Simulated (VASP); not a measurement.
# Ti in VASP: relaxation of the atoms with PBE

Aim: the relaxation of the atoms of Ti with PBE.

Program: VASP 6.6.1. These are calculated values, not measurements. Logs are shortened: lines on timing, memory, paths and dates and some standing lists are left out, and cuts for length are marked.

### Step 1. The cell of the first run

The cell holds a slab with vacuum, 9 atoms: a = 2.842 Å, b = 4.641 Å, c = 27.719 Å, α = 90.00°, β = 90.00°, γ = 90.00°.

### Step 2. Relaxation of the atoms, PBE

Contents of INCAR:

```
SYSTEM = Ti
PREC     = Accurate       ! precision mode
ENCUT    = 520            ! plane-wave cutoff, eV
EDIFF    = 1E-6           ! SCF threshold, eV
ISMEAR   = 0              ! smearing method
SIGMA    = 0.1            ! smearing width, eV
LREAL    = .False.        ! projectors in reciprocal space
LASPH    = .True.         ! aspherical terms in the spheres
NELM     = 80             ! most SCF steps
ALGO     = Normal         ! electronic algorithm
ISIF     = 2              ! what is computed and relaxed
LWAVE    = .False.        ! write WAVECAR
LCHARG   = .False.        ! write CHGCAR
LDIPOL   = .True.       
IDIPOL   = 3            
DIPOL    = 0.5 0.5 0.500
GGA      = PE             ! functional
IBRION   = 2              ! ionic algorithm
NSW      = 60             ! ionic steps
EDIFFG   = -0.04          ! ionic threshold
KPAR     = 4
```

Contents of KPOINTS:

```
Automatic mesh
0
Gamma
  9 6 1
  0 0 0
```

Contents of POSCAR:

```
Ti
1.0
    2.8422953800      0.0000000000      0.0000000000
    0.0000000000      4.6414489100      0.0000000000
    0.0000000000      0.0000000000     27.7189673421
Ti
9
Selective dynamics
Direct
    0.3333333300      0.5000000000      0.3066492303  F F F
    0.6666666700      0.0000000000      0.3549869279  F F F
    0.0000000000      0.5000000000      0.4033246151  F F F
    0.3333333300      0.0000000000      0.4516623128  F F F
    0.6666666700      0.5000000000      0.5000000000  T T T
    0.0000000000      0.0000000000      0.5483376872  T T T
    0.3333333300      0.5000000000      0.5966753849  T T T
    0.6666666700      0.0000000000      0.6450130721  T T T
    0.0000000000      0.5000000000      0.6933507697  T T T
```

Potentials or basis: VASP PAW PBE potentials, release 64 (Ti_sv).

Launch:

```sh
> cat potpaw_PBE.64/Ti_sv/POTCAR > POTCAR
> mpirun -np 4 vasp_std > vasp.out
```

OUTCAR:

```text
SYSTEM = Ti
   PREC = Accurate
   ENCUT = 520
   EDIFF = 1E-6
   ISMEAR = 0
   LREAL = .False.
   LASPH = .True.
   NELM = 80
   ISIF = 2
   GGA = PE
   IBRION = 2
   NSW = 60
   EDIFFG = -0.04

 ion  position               nearest neighbor table
   1  0.333  0.500  0.307-   3 2.84   2 2.84   2 2.84
   2  0.667  0.000  0.355-   3 2.84   3 2.84   4 2.84   1 2.84   1 2.84
   3  0.000  0.500  0.403-   2 2.84   2 2.84   1 2.84   5 2.84   4 2.84   4 2.84
   4  0.333  0.000  0.452-   6 2.84   5 2.84   5 2.84   2 2.84   3 2.84   3 2.84
   5  0.667  0.500  0.500-   6 2.84   6 2.84   4 2.84   4 2.84   3 2.84   7 2.84
   6  0.000  0.000  0.548-   4 2.84   5 2.84   5 2.84   8 2.84   7 2.84   7 2.84
   7  0.333  0.500  0.597-   8 2.84   8 2.84   9 2.84   5 2.84   6 2.84   6 2.84
   8  0.667  0.000  0.645-   7 2.84   7 2.84   6 2.84   9 2.84   9 2.84
   9  0.000  0.500  0.693-   7 2.84   8 2.84   8 2.84

  LATTYP: Found a simple orthorhombic cell.
 ALAT       =     2.8422953800
 B/A-ratio  =     1.6329931585
 C/A-ratio  =     9.7523176293

  Lattice vectors:

 A1 = (   2.8422953800,   0.0000000000,   0.0000000000)
 A2 = (   0.0000000000,   4.6414489100,   0.0000000000)
 A3 = (   0.0000000000,   0.0000000000,  27.7189673421)

Analysis of symmetry for initial positions (statically):
=====================================================================
 Subroutine PRICEL returns:
 Original cell was already a primitive cell.

 Routine SETGRP: Setting up the symmetry group for a
 simple orthorhombic supercell.

 Subroutine GETGRP returns: Found  4 space group operations
 (whereof  2 operations were pure point group operations)
 out of a pool of  8 trial point group operations.

The static configuration has the point symmetry C_1h.
 The point group associated with its full space group is C_2h.

Analysis of symmetry for dynamics (positions and initial velocities):
=====================================================================
 Subroutine PRICEL returns:
 Original cell was already a primitive cell.

 Routine SETGRP: Setting up the symmetry group for a
 simple orthorhombic supercell.

 Subroutine GETGRP returns: Found  4 space group operations
 (whereof  2 operations were pure point group operations)
 out of a pool of  8 trial point group operations.

The dynamic configuration has the point symmetry C_1h.
 The point group associated with its full space group is C_2h.

Analysis of constrained symmetry for selective dynamics:
=====================================================================
 Subroutine PRICEL returns:
 Original cell was already a primitive cell.

 Routine SETGRP: Setting up the symmetry group for a
 simple orthorhombic supercell.

 Subroutine GETGRP returns: Found  2 space group operations
 (whereof  2 operations were pure point group operations)
 out of a pool of  8 trial point group operations.

The constrained configuration has the point symmetry C_1h.

 Subroutine INISYM returns: Found  2 space group operations
 (whereof  2 operations are pure point group operations),
 and found     1 'primitive' translations

----------------------------------------------------------------------------------------

                                     Primitive cell

  volume of cell :     365.6788

  direct lattice vectors                    reciprocal lattice vectors
     2.842295380  0.000000000  0.000000000     0.351828317  0.000000000  0.000000000
     0.000000000  4.641448910  0.000000000     0.000000000  0.215449964  0.000000000
     0.000000000  0.000000000 27.718967342     0.000000000  0.000000000  0.036076380

  length of vectors
     2.842295380  4.641448910 27.718967342     0.351828317  0.215449964  0.036076380

  position of ions in fractional coordinates (direct lattice)
     0.333333330  0.500000000  0.306649230
     0.666666670  0.000000000  0.354986928
     0.000000000  0.500000000  0.403324615
     0.333333330  0.000000000  0.451662313
     0.666666670  0.500000000  0.500000000
     0.000000000  0.000000000  0.548337687
     0.333333330  0.500000000  0.596675385
     0.666666670  0.000000000  0.645013072
     0.000000000  0.500000000  0.693350770

  ion indices of the primitive-cell ions
   primitive index   ion index
                 1           1
                 2           2
[... 21 lines left out ...]
     0.000000000  0.000000000  0.036076380     0.000000000  0.000000000  1.000000000

  Length of vectors
     0.039092035  0.035908327  0.036076380

  Shift w.r.t. Gamma in fractional coordinates (k-lattice)
     0.000000000  0.000000000  0.000000000

 Subroutine IBZKPT returns following result:
 ===========================================

 Found     20 irreducible k-points:

 Following reciprocal coordinates:
            Coordinates               Weight
  0.000000  0.000000  0.000000      1.000000
  0.111111  0.000000  0.000000      2.000000
  0.222222  0.000000  0.000000      2.000000
  0.333333  0.000000  0.000000      2.000000
  0.444444  0.000000  0.000000      2.000000
  0.000000  0.166667  0.000000      2.000000
[... 12 lines left out ...]
  0.333333  0.500000  0.000000      2.000000
  0.444444  0.500000  0.000000      2.000000
   k-points           NKPTS =     20   k-points in BZ     NKDIM =     20   number of bands    NBANDS=     64
   number of dos      NEDOS =    301   number of ions     NIONS =      9
   total plane-waves  NPLWV = 181440
   dimension x,y,z NGX =    24 NGY =   36 NGZ =  210
   dimension x,y,z NGXF=    48 NGYF=   72 NGZF=  420
   ions per type =               9
   NGX,Y,Z   is equivalent  to a cutoff of  14.04, 12.89, 12.59 a.u.
   NGXF,Y,Z  is equivalent  to a cutoff of  28.08, 25.79, 25.19 a.u.
 SYSTEM =  Ti
   PREC   = accura    normal or accurate (medium, high low for compatibility)
   ISTART =      0    job   : 0-new  1-cont  2-samecut
   ICHARG =      2    charge: 1-file 2-atom 10-const
   ISPIN  =      1    spin polarized calculation?
   LNONCOLLINEAR =      F non collinear calculations
   LSORBIT =      F    spin-orbit coupling
   LASPH  =      T    aspherical Exc in radial PAW
   ENCUT  =  520.0 eV  38.22 Ry    6.18 a.u.   5.28  8.63 51.54*2*pi/ulx,y,z
   NELM   =     80;   NELMIN=  2; NELMDL= -5     # of ELM steps
   EDIFF  = 0.1E-05   stopping-criterion for ELM
   LREAL  =      F    real-space projection
   EDIFFG = -.4E-01   stopping-criterion for IOM
   NSW    =     60    number of steps for IOM
   IBRION =      2    ionic relax: 0-MD 1-quasi-New 2-CG
   NFREE  =      1    steps in history (QN), initial steepest desc. (CG)
   ISIF   =      2    stress and relaxation
   ISYM   =      2    0-nonsym 1-usesym 2-fastsym
   POTIM  = 0.5000    time-step for ionic-motion
   TEBEG  =    0.0;   TEEND  =   0.0 temperature during run
   PSTRESS=    0.0 pullay stress
   NELECT =     108.0000    total number of electrons
   NUPDOWN=      -1.0000    fix difference up-down
   EMIN   =  10.00;   EMAX   =-10.00  energy-range for DOS
   EFERMI =   0.00;   METHOD = LEGACY
   ISMEAR =     0;   SIGMA  =   0.10  broadening in eV -4-tet -1-fermi 0-gaus
   EFERMI_NEDOS =   21; number of points for ismear=-14 and -15
   IALGO  =     38    algorithm
   IMIX   =      4    mixing-type and parameters
     AMIX     =   0.40;   BMIX     =  1.00
     AMIX_MAG =   1.60;   BMIX_MAG =  1.00
  volume/ion in A,a.u.               =      40.63       274.19
  Fermi-wavevector in a.u.,A,eV,Ry     =   1.090225  2.060227 16.171756  1.188591
  Thomas-Fermi vector in A             =   2.226445
   LORBIT       =      0    0 simple, 1 ext, 2 COOP (PROOUT), +10 PAW based schemes
   GGA     = PE    functional components
   LHFCALC =     F    Hartree Fock is set to
   AEXX    =    0.0000 exact exchange contribution
   IVDW    =     0    specifies the selected vdW correction
   LEPSILON=     F    determine dielectric tensor
   LRPA    =     F    only Hartree local field effects (RPA)
 conjugate gradient relaxation of ions
 non-spin polarized calculation
 Gauss-broadening in eV      SIGMA  =   0.10
  energy-cutoff  :      520.00
  volume of cell :      365.68
 maximum number of plane-waves:      9894
 NGX is ok and might be reduce to    24

--------------------------------------- Ionic step        1  -------------------------------------------

 number of electron     108.0000003 magnetization

 Free energy of the ion-electron system (eV)
  ---------------------------------------------------
  ext. energy  EPLUGINS =         0.00000000
  ---------------------------------------------------
  free energy    TOTEN  =       -66.20571179 eV

  energy without entropy =      -66.10031033  energy(sigma->0) =      -66.15301106

------------------------ aborting loop because EDIFF is reached ----------------------------------------

  FORCE on cell =-STRESS in cart. coord.  units (eV):
  Direction    XX          YY          ZZ          XY          YZ          ZX
  --------------------------------------------------------------------------------------
  -------------------------------------------------------------------------------------
  Total       -6.3043667     -7.0241839     -5.9734499      0.0000000      0.0000000      0.6775212
  in kB      -27.6218152    -30.7756071    -26.1719438      0.0000000      0.0000000      2.9684766
  external PRESSURE =     -28.1897887 kB  Pullay stress =       0.0000000 kB
[... 110 lines left out ...]
  FREE ENERGIE OF THE ION-ELECTRON SYSTEM (eV)
  ---------------------------------------------------
  free  energy   TOTEN  =       -66.3460246271 eV

  energy  without entropy=      -66.2431876986  energy(sigma->0) =      -66.29460616

 vacuum level on the upper side and lower side of the slab       (xc-potential included)        -0.008        -0.256

[... ionic steps 4 to 26 ...]

--------------------------------------- Ionic step       27  -------------------------------------------

 number of electron     108.0000020 magnetization

------------------------ aborting loop because EDIFF is reached ----------------------------------------
[... 32 lines left out ...]
  FREE ENERGIE OF THE ION-ELECTRON SYSTEM (eV)
  ---------------------------------------------------
  free  energy   TOTEN  =       -66.7801576908 eV

  energy  without entropy=      -66.7039253183  energy(sigma->0) =      -66.74204150

 dipolmoment           0.000000      0.000000     -0.030891 electrons x Angstroem

--------------------------------------- Ionic step       28  -------------------------------------------

 number of electron     108.0000013 magnetization

------------------------ aborting loop because EDIFF is reached ----------------------------------------
[... 38 lines left out ...]
--------------------------------------- Ionic step       29  -------------------------------------------

 number of electron     108.0000014 magnetization

 dipolmoment           0.000000      0.000000      0.019733 electrons x Angstroem

 Free energy of the ion-electron system (eV)
  ---------------------------------------------------
  ext. energy  EPLUGINS =         0.00000000
  ---------------------------------------------------
  free energy    TOTEN  =       -66.78164465 eV

  energy without entropy =      -66.70542872  energy(sigma->0) =      -66.74353669

 E-fermi :   1.5638     XC(G=0):  -5.7060

 val. band max:        1.5585641704   @ k =   0.1111   0.1667   0.0000
 cond. band min:       1.5637950034   @ k =   0.1111   0.3333   0.0000
 fundamental gap:      0.0052308330
 Fermi energy:         1.5637596430

 k-point     1 :       0.0000    0.0000    0.0000
  band No.  band energies     occupation
      1     -55.4763      2.00000
      2     -55.3918      2.00000
      3     -55.2683      2.00000
      4     -55.1627      2.00000
      5     -55.0674      2.00000
      6     -54.9963      2.00000
[... 1329 lines left out ...]
     63       2.8061      0.00000
     64       2.9889      0.00000

------------------------ aborting loop because EDIFF is reached ----------------------------------------

 vacuum level on the upper side and lower side of the slab       (xc-potential included)         0.107        -0.182

  FORCE on cell =-STRESS in cart. coord.  units (eV):
  Direction    XX          YY          ZZ          XY          YZ          ZX
  --------------------------------------------------------------------------------------
  -------------------------------------------------------------------------------------
  Total       -3.1681646     -4.9084835     -2.4100853      0.0000000      0.0000000      0.7942163
  in kB      -13.8809274    -21.5059230    -10.5594952      0.0000000      0.0000000      3.4797621
  external PRESSURE =     -15.3154485 kB  Pullay stress =       0.0000000 kB
[... 24 lines left out ...]
  FREE ENERGIE OF THE ION-ELECTRON SYSTEM (eV)
  ---------------------------------------------------
  free  energy   TOTEN  =       -66.7816446501 eV

  energy  without entropy=      -66.7054287250  energy(sigma->0) =      -66.74353669

 reached required accuracy - stopping structural energy minimisation

 vacuum level on the upper side and lower side of the slab         5.216         4.919
```

It took 1.6 h on 4 MPI ranks of Intel Xeon Platinum 8488C (Sapphire Rapids), shared host; peak memory 0.67 GiB.

What came out:

```
Free energy               : -66.7816 eV
Energy gained by relaxing : 64.0 meV/atom
Ionic steps               : 29
Band gap on the k mesh    : zero (bands 54 and 55 overlap by 0.36 eV)
```

The path:
```
step  energy change (eV)  largest force on free atoms (eV/Å)  pressure (GPa)
   1              0.0000                              0.8952           -2.82
   2             -0.0626                              0.7283           -2.71
   3             -0.1403                              0.4028           -2.34
   4             -0.1644                              0.4065           -2.28
   5             -0.2337                              0.4092           -2.04
   6             -0.2940                              0.6873           -1.47
   7             -0.2974                              0.4372           -1.65
   8             -0.3275                              0.2340           -1.68
   9             -0.3423                              0.2508           -1.71
  10             -0.3600                              0.2678           -1.70
  11             -0.3835                              0.3014           -1.68
  12             -0.4075                              0.2359           -1.69
  13             -0.4301                              0.3154           -1.69
  14             -0.4542                              0.2875           -1.64
  15             -0.4747                              0.2358           -1.54
  16             -0.4965                              0.1841           -1.53
  17             -0.5000                              0.1638           -1.52
  18             -0.5139                              0.1615           -1.56
  19             -0.5247                              0.1911           -1.63
  20             -0.5336                              0.1483           -1.61
  21             -0.5378                              0.1970           -1.58
  22             -0.5475                              0.1171           -1.61
  23             -0.5550                              0.1547           -1.65
  24             -0.5633                              0.1029           -1.58
  25             -0.5650                              0.1400           -1.54
  26             -0.5717                              0.0907           -1.55
  27             -0.5744                              0.0709           -1.56
  28             -0.5756                              0.0548           -1.51
  29             -0.5759                              0.0296           -1.53
```

Final structure:
```yaml
crystal:
  lattice:
    - [2.84230, 0.00000, 0.00000]
    - [0.00000, 4.64145, 0.00000]
    - [0.00000, 0.00000, 27.71897]
  atoms:
    - { symbol: Ti, position: [0.33333, 0.50000, 0.30665] }
    - { symbol: Ti, position: [0.66667, 0.00000, 0.35499] }
    - { symbol: Ti, position: [0.00000, 0.50000, 0.40332] }
    - { symbol: Ti, position: [0.33333, 0.00000, 0.45166] }
    - { symbol: Ti, position: [0.41755, 0.50000, 0.49677] }
    - { symbol: Ti, position: [0.87738, 0.00000, 0.54342] }
    - { symbol: Ti, position: [0.37913, 0.50000, 0.59409] }
    - { symbol: Ti, position: [0.37702, 0.00000, 0.64001] }
    - { symbol: Ti, position: [0.87918, 0.50000, 0.67918] }
```
